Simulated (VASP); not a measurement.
Input of a VASP 6.6.1 run:

File INCAR:

```
SYSTEM = ZnCd3O4
ALGO = Normal ; EDIFF = 1E-6
ENCUT = 700 ; GGA = PE
GGA_COMPAT = .False. ; ISIF = 2
ISMEAR = 0 ; ISPIN = 2
LASPH = .True. ; LCHARG = .False.
LORBIT = 11 ; LREAL = .False.
LWAVE = .False. ; MAGMOM = 0 0 0 0 1 1 1 1
NBANDS = 62 ; NELM = 200
PREC = Accurate ; SIGMA = 0.1
```

The input KPOINTS:

```
k-points
0
Gamma
  4 4 4
  0 0 0
```

POSCAR

```
ZnCd3O4
1.0
    4.9987277000      0.0000000000      0.0000000000
    0.0000000000      4.9987277000      0.0000000000
    0.0000000000      0.0000000000      4.9987277000
Zn Cd O
1 3 4
Direct
    0.0000000000      0.0000000000      0.0000000000
    0.0000000000      0.5000000000      0.5000000000
    0.5000000000      0.0000000000      0.5000000000
    0.5000000000      0.5000000000      0.0000000000
    0.7678240000      0.7678240000      0.2321760000
    0.7678240000      0.2321760000      0.7678240000
    0.2321760000      0.7678240000      0.7678240000
    0.2321760000      0.2321760000      0.2321760000
```

Potentials or basis: VASP PAW PBE potentials, release 64 (Zn, Cd_sv_GW, O).

Run with:

```console
$ cat potpaw_PBE.64/Zn/POTCAR potpaw_PBE.64/Cd_sv_GW/POTCAR potpaw_PBE.64/O/POTCAR > POTCAR
$ mpirun -np 1 vasp_std > vasp.out
```

Problem. Predict the pressure.

Solution. 0.1 GPa.

Problem. Predict the net moment.

Solution. 0.00 μB per cell.

Problem. What does it give for the band gap on the k mesh?

Solution. Zero (filled and empty bands touch).

Problem. What does it give for the largest force?

Solution. 0.048 eV/Å.

Forces on the atoms (eV/Å):
```
Zn   0.000  0.000  0.000
Cd   0.000  0.000  0.000
Cd   0.000  0.000  0.000
Cd   0.000  0.000  0.000
O   -0.028 -0.028  0.028
O   -0.028  0.028 -0.028
O    0.028 -0.028 -0.028
O    0.028  0.028  0.028
```

Caveat: semilocal functionals underestimate gaps, and a narrow one can read as zero.

Time and hardware: the PBE single point behind this (8 atoms in its input) took 5.4 min (wall time) on one MPI rank of Intel Xeon 6975P-C (Granite Rapids). The host was shared with other jobs, which can slow a run.
